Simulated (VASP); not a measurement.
# Ir (P6_3/mmc) in VASP: notebook

The runs below take Ir through single point, with PBE.

All numbers are computed with VASP 6.6.1; they aren't measurements. Logs are shortened: lines on timing, memory, paths and dates and some standing lists are left out, and cuts for length are marked.

## (1) The cell of the first run

It takes space group P6_3/mmc (No. 194, hexagonal). The conventional cell has a = 2.747 Å, b = 2.747 Å, c = 4.450 Å, α = 90.00°, β = 90.00°, γ = 120.00°. Ir (site symmetry -6m2) has 12 Ir at 2.73 to 2.75 Å within 3.6 Å.

This isn't the form of Ir at room conditions, which is fcc.

## (2) Single point, PBE

INCAR reads:

```
SYSTEM = Ir
ALGO = Normal ; EDIFF = 1E-7
ENCUT = 520 ; GGA = PE
ISIF = 2 ; ISMEAR = 0
LASPH = .TRUE. ; LCHARG = .FALSE.
LREAL = .FALSE. ; LWAVE = .FALSE.
NBANDS = 16 ; NELM = 100
PREC = Accurate ; SIGMA = 0.1
```

KPOINTS reads:

```
k-points
0
G
  6 6 4
  0 0 0
```

POSCAR reads:

```
Ir
1.0
    2.7470591774      0.0000000000      0.0000000000
   -1.3735295887      2.3790230333      0.0000000000
    0.0000000000      0.0000000000      4.4499370149
Ir
2
Direct
    0.3333333333      0.6666666667      0.2500000000
    0.6666666667      0.3333333333      0.7500000000
```

Potentials or basis: VASP PAW PBE potentials, release 64 (Ir).

The run is started by

```console
cat potpaw_PBE.64/Ir/POTCAR > POTCAR
mpirun -np 1 vasp_std > vasp.out
```

OUTCAR:

```text
SYSTEM = Ir
   EDIFF = 1E-7
   ENCUT = 520
   GGA = PE
   ISIF = 2
   ISMEAR = 0
   LASPH = .TRUE.
   LREAL = .FALSE.
   NELM = 100
   PREC = Accurate

 ion  position               nearest neighbor table
   1  0.333  0.667  0.250-   2 2.73   2 2.73   2 2.73   2 2.73   2 2.73   2 2.73
   2  0.667  0.333  0.750-   1 2.73   1 2.73   1 2.73   1 2.73   1 2.73   1 2.73

  LATTYP: Found a hexagonal cell.
 ALAT       =     2.7470591774
 C/A-ratio  =     1.6198912100

  Lattice vectors:

 A1 = (   2.7470591774,   0.0000000000,   0.0000000000)
 A2 = (  -1.3735295887,   2.3790230333,   0.0000000000)
 A3 = (   0.0000000000,   0.0000000000,   4.4499370149)

Analysis of symmetry for initial positions (statically):
=====================================================================
 Subroutine PRICEL returns:
 Original cell was already a primitive cell.

 Routine SETGRP: Setting up the symmetry group for a
 hexagonal supercell.

 Subroutine GETGRP returns: Found 24 space group operations
 (whereof 12 operations were pure point group operations)
 out of a pool of 24 trial point group operations.

The static configuration has the point symmetry D_3d.
 The point group associated with its full space group is D_6h.

Analysis of symmetry for dynamics (positions and initial velocities):
=====================================================================
 Subroutine PRICEL returns:
 Original cell was already a primitive cell.

 Routine SETGRP: Setting up the symmetry group for a
 hexagonal supercell.

 Subroutine GETGRP returns: Found 24 space group operations
 (whereof 12 operations were pure point group operations)
 out of a pool of 24 trial point group operations.

The dynamic configuration has the point symmetry D_3d.
 The point group associated with its full space group is D_6h.

 Subroutine INISYM returns: Found 24 space group operations
 (whereof 12 operations are pure point group operations),
 and found     1 'primitive' translations

----------------------------------------------------------------------------------------

                                     Primitive cell

  volume of cell :      29.0817

  direct lattice vectors                    reciprocal lattice vectors
     2.747059177  0.000000000  0.000000000     0.364025649  0.210170306  0.000000000
    -1.373529589  2.379023033  0.000000000     0.000000000  0.420340613  0.000000000
     0.000000000  0.000000000  4.449937015     0.000000000  0.000000000  0.224722282

  length of vectors
[... 77 lines left out ...]
   NELM   =    100;   NELMIN=  2; NELMDL= -5     # of ELM steps
   EDIFF  = 0.1E-06   stopping-criterion for ELM
   LREAL  =      F    real-space projection
   EDIFFG = 0.1E-05   stopping-criterion for IOM
   NSW    =      0    number of steps for IOM
   IBRION =     -1    ionic relax: 0-MD 1-quasi-New 2-CG
   NFREE  =      0    steps in history (QN), initial steepest desc. (CG)
   ISIF   =      2    stress and relaxation
   ISYM   =      2    0-nonsym 1-usesym 2-fastsym
   POTIM  = 0.5000    time-step for ionic-motion
   TEBEG  =    0.0;   TEEND  =   0.0 temperature during run
   PSTRESS=    0.0 pullay stress
   NELECT =      18.0000    total number of electrons
   NUPDOWN=      -1.0000    fix difference up-down
   EMIN   =  10.00;   EMAX   =-10.00  energy-range for DOS
   EFERMI =   0.00;   METHOD = LEGACY
   ISMEAR =     0;   SIGMA  =   0.10  broadening in eV -4-tet -1-fermi 0-gaus
   EFERMI_NEDOS =   21; number of points for ismear=-14 and -15
   IALGO  =     38    algorithm
   IMIX   =      4    mixing-type and parameters
     AMIX     =   0.40;   BMIX     =  1.00
     AMIX_MAG =   1.60;   BMIX_MAG =  1.00
  volume/ion in A,a.u.               =      14.54        98.13
  Fermi-wavevector in a.u.,A,eV,Ry     =   1.395165  2.636479 26.483531  1.946485
  Thomas-Fermi vector in A             =   2.518643
   LORBIT       =      0    0 simple, 1 ext, 2 COOP (PROOUT), +10 PAW based schemes
   GGA     = PE    functional components
   LHFCALC =     F    Hartree Fock is set to
   AEXX    =    0.0000 exact exchange contribution
   IVDW    =     0    specifies the selected vdW correction
   LEPSILON=     F    determine dielectric tensor
   LRPA    =     F    only Hartree local field effects (RPA)
 non-spin polarized calculation
 Gauss-broadening in eV      SIGMA  =   0.10
  energy-cutoff  :      520.00
  volume of cell :       29.08
 maximum number of plane-waves:       798
   NGX = 11   NGY = 11   NGZ = 17

 number of electron      18.0000000 magnetization

 Free energy of the ion-electron system (eV)
  ---------------------------------------------------
  ext. energy  EPLUGINS =         0.00000000
  ---------------------------------------------------
  free energy    TOTEN  =       -17.53479012 eV

  energy without entropy =      -17.52462044  energy(sigma->0) =      -17.52970528

 E-fermi :   9.8591     XC(G=0): -13.8260

 val. band max:        9.8329377752   @ k =   0.5000  -0.0000   0.2500
 cond. band min:       9.9705060480   @ k =   0.1667  -0.0000   0.5000
 fundamental gap:      0.1375682728
 Fermi energy:         9.8591019648

 k-point     1 :       0.0000    0.0000    0.0000
  band No.  band energies     occupation
      1      -0.8903      2.00000
      2       2.1599      2.00000
      3       6.2486      2.00000
      4       6.3805      2.00000
      5       6.3805      2.00000
      6       7.0150      2.00000
[... 376 lines left out ...]
      3       4.7890      2.00000
      4       4.7890      2.00000
      5       6.0608      2.00000
      6       6.0608      2.00000
[... 8 lines left out ...]
     15      19.7158      0.00000
     16      19.7158      0.00000

------------------------ aborting loop because EDIFF is reached ----------------------------------------

  FORCE on cell =-STRESS in cart. coord.  units (eV):
  Direction    XX          YY          ZZ          XY          YZ          ZX
  --------------------------------------------------------------------------------------
  -------------------------------------------------------------------------------------
  Total        0.5260091      0.5260091     -0.5195118     -0.0000000     -0.0000000      0.0000000
  in kB       28.9789966     28.9789966    -28.6210414     -0.0000000     -0.0000000      0.0000000
  external PRESSURE =       9.7789839 kB  Pullay stress =       0.0000000 kB

 VOLUME and BASIS-vectors are now :
 -----------------------------------------------------------------------------
  energy-cutoff  :      520.00
  volume of cell :       29.08
      direct lattice vectors                 reciprocal lattice vectors
     2.747059177  0.000000000  0.000000000     0.364025649  0.210170306  0.000000000
    -1.373529589  2.379023033  0.000000000     0.000000000  0.420340613  0.000000000
     0.000000000  0.000000000  4.449937015     0.000000000  0.000000000  0.224722282

 POSITION                                       TOTAL-FORCE (eV/Angst)
 -----------------------------------------------------------------------------------
     -0.00000      1.58602      1.11248        -0.000000      0.000000      0.000000
      1.37353      0.79301      3.33745         0.000000     -0.000000      0.000000
 -----------------------------------------------------------------------------------
    total drift:                               -0.000000      0.000000     -0.000000

  FREE ENERGIE OF THE ION-ELECTRON SYSTEM (eV)
  ---------------------------------------------------
  free  energy   TOTEN  =       -17.5347901204 eV

  energy  without entropy=      -17.5246204430  energy(sigma->0) =      -17.52970528
```

OSZICAR:

```text
N       E                     dE             d eps       ncg     rms          rms(c)
DAV:   1     0.141436491923E+03    0.14144E+03   -0.83830E+03   672   0.113E+03
DAV:   2    -0.149280793323E+02   -0.15636E+03   -0.14160E+03   680   0.306E+02
DAV:   3    -0.186095424922E+02   -0.36815E+01   -0.36256E+01   904   0.555E+01
DAV:   4    -0.186494640024E+02   -0.39922E-01   -0.39899E-01   768   0.502E+00
DAV:   5    -0.186506464569E+02   -0.11825E-02   -0.11824E-02   896   0.878E-01    0.204E+01
DAV:   6    -0.177164354214E+02    0.93421E+00   -0.11912E+00   808   0.141E+01    0.837E+00
DAV:   7    -0.175467200406E+02    0.16972E+00   -0.37484E-01   848   0.745E+00    0.209E+00
DAV:   8    -0.175389787850E+02    0.77413E-02   -0.53310E-03   768   0.647E-01    0.112E+00
DAV:   9    -0.175347767330E+02    0.42021E-02   -0.45671E-03   840   0.844E-01    0.181E-02
DAV:  10    -0.175347850998E+02   -0.83668E-05   -0.29627E-05   912   0.461E-02    0.109E-02
DAV:  11    -0.175347899181E+02   -0.48183E-05   -0.20560E-06   888   0.120E-02    0.139E-03
DAV:  12    -0.175347901727E+02   -0.25458E-06   -0.10311E-07   728   0.311E-03    0.715E-04
DAV:  13    -0.175347901204E+02    0.52324E-07   -0.18856E-08   488   0.143E-03
   1 F= -.17534790E+02 E0= -.17529705E+02  d E =-.101697E-01
```

Run time: 4.7 s. Hardware: 1 thread of Intel Xeon 6975P-C (Granite Rapids), shared host; peak memory 0.13 GiB.

What came out:

| Item | Value |
| --- | --- |
| Free energy | -17.5348 eV |
| Pressure | 1.0 GPa |
| Band gap on the k mesh | zero (bands 9 and 10 overlap by 3.17 eV) |

Caveat: the k points lie up to 0.44 Å⁻¹ apart, too coarse for converged energies and pressures of a metal; spin-orbit coupling is left out, which moves the levels of the heavy elements.

## (3) Single point, PBE, collinear spin

INCAR reads:

```
  PREC = Accurate
  ENCUT = 520
  EDIFF = 1E-6
  ISMEAR = 0
  SIGMA = 0.1
  LREAL = F
  LASPH = T
  NELM = 150
  ALGO = Normal
  ISIF = 2
  LWAVE = F
  LCHARG = F
  ISPIN = 2
  MAGMOM = 1 1
  LORBIT = 11
  LMAXMIX = 4
  GGA = PE
  NBANDS = 20
```

KPOINTS reads:

```
Automatic mesh
0
Gamma
  6 6 4
```

POSCAR is that of step 2.

Potentials or basis: VASP PAW PBE potentials, release 64 (Ir).

The run is started by

```console
cat potpaw_PBE.64/Ir/POTCAR > POTCAR
mpirun -np 1 vasp_std > vasp.out
```

It took 10 s on 1 thread of Intel Xeon 6975P-C (Granite Rapids), shared host; peak memory 0.16 GiB.

It converged, with:

| Item | Value |
| --- | --- |
| Free energy | -17.5348 eV |
| Pressure | 1.0 GPa |
| Band gap on the k mesh | zero (filled and empty bands overlap) |
| Net moment | 0.00 μB per cell |
| Valence electrons inside the program's atomic spheres | Ir 8.31 |

Stress tensor (GPa, compression positive):
```
 2.89  0.00  0.00
 0.00  2.89  0.00
 0.00  0.00 -2.86
```

Levels at points of the mesh, in eV from the Fermi level:
Spin up:
| k point | band 6 | band 7 | band 8 | band 9 | band 10 | band 11 | band 12 | band 13 |
| --- | --- | --- | --- | --- | --- | --- | --- | --- |
| (0.00, 0.00, 0.00) | -2.84 | -2.84 | -2.13 | -2.13 | -0.57 | 0.43 | 0.43 | 7.02 |
| (0.50, 0.00, 0.00) | -3.16 | -2.69 | 0.88 | 1.10 | 1.29 | 3.05 | 4.48 | 8.32 |
| (0.00, 0.00, 0.50) | -3.61 | -3.61 | -3.61 | -0.28 | -0.28 | -0.28 | -0.28 | 13.79 |
| (0.50, 0.00, 0.50) | -1.89 | -0.74 | -0.74 | 1.12 | 1.12 | 2.17 | 2.17 | 7.64 |
Spin down:
| k point | band 5 | band 6 | band 7 | band 8 | band 9 | band 10 | band 11 | band 12 | band 13 | band 14 |
| --- | --- | --- | --- | --- | --- | --- | --- | --- | --- | --- |
| (0.00, 0.00, 0.00) | -3.48 | -2.84 | -2.84 | -2.13 | -2.13 | -0.57 | 0.43 | 0.43 | 7.02 | 14.49 |
| (0.50, 0.00, 0.00) | -3.26 | -3.16 | -2.69 | 0.88 | 1.10 | 1.29 | 3.05 | 4.48 | 8.32 | 10.28 |
| (0.00, 0.00, 0.50) | -3.61 | -3.61 | -3.61 | -3.61 | -0.28 | -0.28 | -0.28 | -0.28 | 13.79 | 13.79 |
| (0.50, 0.00, 0.50) | -1.89 | -1.89 | -0.74 | -0.74 | 1.12 | 1.12 | 2.17 | 2.17 | 7.64 | 7.64 |

Caveat: the k points lie up to 0.44 Å⁻¹ apart, too coarse for converged energies and pressures of a metal; spin-orbit coupling is left out, which moves the levels of the heavy elements.

The gap in the log of VASP goes by the Fermi energy; the results here count the filled bands.